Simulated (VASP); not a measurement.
# Al3Cu (P1) in VASP: notebook

The runs below take Al3Cu through single point, with PBEsol.

All numbers are computed with VASP 6.6.1; they aren't measurements. Logs are shortened: lines on timing, memory, paths and dates and some standing lists are left out, and cuts for length are marked.

## Step 1: The cell of the first run

The typed cell holds 4 atoms: a = 2.756 Å, b = 2.828 Å, c = 7.588 Å, α = 89.81°, β = 89.50°, γ = 89.72°.

## Step 2: Single point, PBEsol (atoms moved at random and the cell strained at random)

Contents of INCAR:

```
PREC = Accurate ; ENCUT = 520
EDIFF = 1E-6 ; ISMEAR = 0
SIGMA = 0.1 ; LREAL = F
LASPH = T ; NELM = 60
ALGO = Fast ; ISIF = 2
LWAVE = F ; LCHARG = F
GGA = PS ; NBANDS = 18
```

Contents of KPOINTS:

```
Automatic mesh
0
Gamma
  10 10 4
```

Contents of POSCAR:

```
Al3Cu
1.0
    2.7556511709      0.0068593713      0.0121407218
    0.0068593713      2.8282971855      0.0047033599
    0.0328311123      0.0127188925      7.5882174053
Al Cu
3 1
Direct
   -0.0228853893     -0.0222252180      0.4968470408
    0.4830251217      0.4898903899      0.2382610015
    0.4760903076      0.5384974517      0.7670720734
    0.0095014776      0.0128975920      0.0065834851
```

Potentials or basis: VASP PAW PBE potentials, release 64 (Al, Cu).

Started as:

```
cat potpaw_PBE.64/Al/POTCAR potpaw_PBE.64/Cu/POTCAR > POTCAR
mpirun -np 1 vasp_std > vasp.out
```

OUTCAR:

```text
PREC = Accurate
   ENCUT = 520
   EDIFF = 1E-6
   ISMEAR = 0
   LREAL = F
   LASPH = T
   NELM = 60
   ISIF = 2
   GGA = PS

 ion  position               nearest neighbor table
   1  0.977  0.978  0.497-   3 2.76   2 2.77   3 2.77   2 2.77   2 2.79   2 2.80   3 2.93   3 2.95

   2  0.483  0.490  0.238-   4 2.59   4 2.64   4 2.64   4 2.71   1 2.77   1 2.77   1 2.79   1 2.80

   3  0.476  0.538  0.767-   4 2.59   4 2.67   4 2.71   1 2.76   1 2.77   4 2.77   1 2.93   1 2.95

   4  0.010  0.013  0.007-   2 2.59   3 2.59   2 2.64   2 2.64   3 2.67   2 2.71   3 2.71   3 2.77

  LATTYP: Found a triclinic cell.
 ALAT       =     2.7556864524
 B/A-ratio  =     2.7536874092
 C/A-ratio  =     1.0263538552
 COS(alpha) =     0.0033495449
 COS(beta)  =     0.0049217093
 COS(gamma) =     0.0087363115

  Lattice vectors:

 A1 = (  -2.7556511709,  -0.0068593713,  -0.0121407218)
 A2 = (  -0.0328311123,  -0.0127188925,  -7.5882174053)
 A3 = (  -0.0068593713,  -2.8282971855,  -0.0047033599)

Analysis of symmetry for initial positions (statically):
=====================================================================
 Subroutine PRICEL returns:
 Original cell was already a primitive cell.

 Routine SETGRP: Setting up the symmetry group for a
 triclinic supercell.

 Subroutine GETGRP returns: Found  1 space group operations
 (whereof  1 operations were pure point group operations)
 out of a pool of  2 trial point group operations.

The static configuration has the point symmetry C_1 .

Analysis of symmetry for dynamics (positions and initial velocities):
=====================================================================
 Subroutine PRICEL returns:
 Original cell was already a primitive cell.

 Routine SETGRP: Setting up the symmetry group for a
 triclinic supercell.

 Subroutine GETGRP returns: Found  1 space group operations
 (whereof  1 operations were pure point group operations)
 out of a pool of  2 trial point group operations.

The dynamic configuration has the point symmetry C_1 .

 Subroutine INISYM returns: Found  1 space group operations
 (whereof  1 operations are pure point group operations),
 and found     1 'primitive' translations

----------------------------------------------------------------------------------------

                                     Primitive cell

  volume of cell :      59.1394

[... 91 lines left out ...]
   NELM   =     60;   NELMIN=  2; NELMDL= -5     # of ELM steps
   EDIFF  = 0.1E-05   stopping-criterion for ELM
   LREAL  =      F    real-space projection
   EDIFFG = 0.1E-04   stopping-criterion for IOM
   NSW    =      0    number of steps for IOM
   IBRION =     -1    ionic relax: 0-MD 1-quasi-New 2-CG
   NFREE  =      0    steps in history (QN), initial steepest desc. (CG)
   ISIF   =      2    stress and relaxation
   ISYM   =      2    0-nonsym 1-usesym 2-fastsym
   POTIM  = 0.5000    time-step for ionic-motion
   TEBEG  =    0.0;   TEEND  =   0.0 temperature during run
   PSTRESS=    0.0 pullay stress
   NELECT =      20.0000    total number of electrons
   NUPDOWN=      -1.0000    fix difference up-down
   EMIN   =  10.00;   EMAX   =-10.00  energy-range for DOS
   EFERMI =   0.00;   METHOD = LEGACY
   ISMEAR =     0;   SIGMA  =   0.10  broadening in eV -4-tet -1-fermi 0-gaus
   EFERMI_NEDOS =   21; number of points for ismear=-14 and -15
   IALGO  =     68    algorithm
   IMIX   =      4    mixing-type and parameters
     AMIX     =   0.40;   BMIX     =  1.00
     AMIX_MAG =   1.60;   BMIX_MAG =  1.00
  volume/ion in A,a.u.               =      14.78        99.77
  Fermi-wavevector in a.u.,A,eV,Ry     =   1.140580  2.155384 17.700136  1.300923
  Thomas-Fermi vector in A             =   2.277282
   LORBIT       =      0    0 simple, 1 ext, 2 COOP (PROOUT), +10 PAW based schemes
   GGA     = PS    functional components
   LHFCALC =     F    Hartree Fock is set to
   AEXX    =    0.0000 exact exchange contribution
   IVDW    =     0    specifies the selected vdW correction
   LEPSILON=     F    determine dielectric tensor
   LRPA    =     F    only Hartree local field effects (RPA)
 non-spin polarized calculation
 RMM-DIIS sequential band-by-band and
 Gauss-broadening in eV      SIGMA  =   0.10
  energy-cutoff  :      520.00
  volume of cell :       59.14
 maximum number of plane-waves:      1616
   NGX = 11   NGY = 11   NGZ = 29

 number of electron      20.0000011 magnetization

 Free energy of the ion-electron system (eV)
  ---------------------------------------------------
  ext. energy  EPLUGINS =         0.00000000
  ---------------------------------------------------
  free energy    TOTEN  =       -16.87510966 eV

  energy without entropy =      -16.86836018  energy(sigma->0) =      -16.87173492

 E-fermi :   8.3097     XC(G=0): -10.9194

 val. band max:        8.3046573512   @ k =  -0.2000   0.3000   0.5000
 cond. band min:       8.3114650778   @ k =  -0.3000   0.1000   0.5000
 fundamental gap:      0.0068077266
 Fermi energy:         8.3097354694

 k-point     1 :       0.0000    0.0000    0.0000
  band No.  band energies     occupation
      1      -2.9284      2.00000
      2      -0.5190      2.00000
      3       0.0303      2.00000
      4       4.0964      2.00000
      5       4.1571      2.00000
      6       4.9230      2.00000
[... 481 lines left out ...]
      5       4.4861      2.00000
      6       4.5745      2.00000
[... 10 lines left out ...]
     17      16.4998      0.00000
     18      17.5070      0.00000

 [... further k-points ...]

------------------------ aborting loop because EDIFF is reached ----------------------------------------

  FORCE on cell =-STRESS in cart. coord.  units (eV):
  Direction    XX          YY          ZZ          XY          YZ          ZX
  --------------------------------------------------------------------------------------
  -------------------------------------------------------------------------------------
  Total       -0.0972718     -1.1240541      0.2608346     -0.1859087     -0.0293364     -0.1811105
  in kB       -2.6352420    -30.4523514      7.0664111     -5.0365527     -0.7947688     -4.9065615
  external PRESSURE =      -8.6737274 kB  Pullay stress =       0.0000000 kB

 VOLUME and BASIS-vectors are now :
 -----------------------------------------------------------------------------
  energy-cutoff  :      520.00
  volume of cell :       59.14
      direct lattice vectors                 reciprocal lattice vectors
     2.755651171  0.006859371  0.012140722     0.362899729 -0.000877520 -0.001568648
     0.006859371  2.828297185  0.004703360    -0.000877520  0.353572741 -0.000588840
     0.032831112  0.012718893  7.588217405    -0.000580075 -0.000217749  0.131786131

 POSITION                                       TOTAL-FORCE (eV/Angst)
 -----------------------------------------------------------------------------------
      2.71561      2.77846      3.78665        -0.021599      0.168669      0.236447
      1.34223      1.39190      1.81614         0.082144      0.054141     -0.786965
      1.34082      1.53605      5.82902         0.115875     -0.256728      0.686377
      0.02649      0.03663      0.05013        -0.176420      0.033918     -0.135860
 -----------------------------------------------------------------------------------
    total drift:                                0.000545     -0.000272     -0.000880

  FREE ENERGIE OF THE ION-ELECTRON SYSTEM (eV)
  ---------------------------------------------------
  free  energy   TOTEN  =       -16.8751096565 eV

  energy  without entropy=      -16.8683601806  energy(sigma->0) =      -16.87173492
```

stdout:

```text
POSCAR found type information on POSCAR AlCu
 POSCAR found :  2 types and       4 ions
 scaLAPACK will be used
 -----------------------------------------------------------------------------
|                                                                             |
|                                                                             |
|     You enforced a specific xc type in the INCAR file but a different       |
|     I HOPE YOU KNOW WHAT YOU ARE DOING!                                     |
|                                                                             |
 -----------------------------------------------------------------------------

 LDA part: xc-table for (Slater+PW92), standard interpolation
 POSCAR, INCAR and KPOINTS ok, starting setup
 FFT: planning ... GRIDC
 FFT: planning ... GRID_SOFT
 FFT: planning ... GRID
 WAVECAR not read
 entering main loop
```

Run time: 5.1 min. Hardware: 1 thread of Intel Xeon 8259CL, shared host; peak memory 0.32 GiB.

Results:

```yaml
Free_energy: -16.8751 eV
Pressure: -0.9 GPa
Largest_force: 0.793 eV/Å
Band_gap_on_the_k_mesh: zero (bands 10 and 11 overlap by 5.97 eV)
```

Forces in eV/Å, atoms in the order of the input:
```
Al  -0.022  0.169  0.236
Al   0.082  0.054 -0.787
Al   0.116 -0.257  0.686
Cu  -0.176  0.034 -0.136
```

Caveat: the cell differs from its parent crystal (atoms moved at random and the cell strained at random); the PAW data sets were made with another functional, which shifts forces and pressure a little.

[end of part 1 of 2]
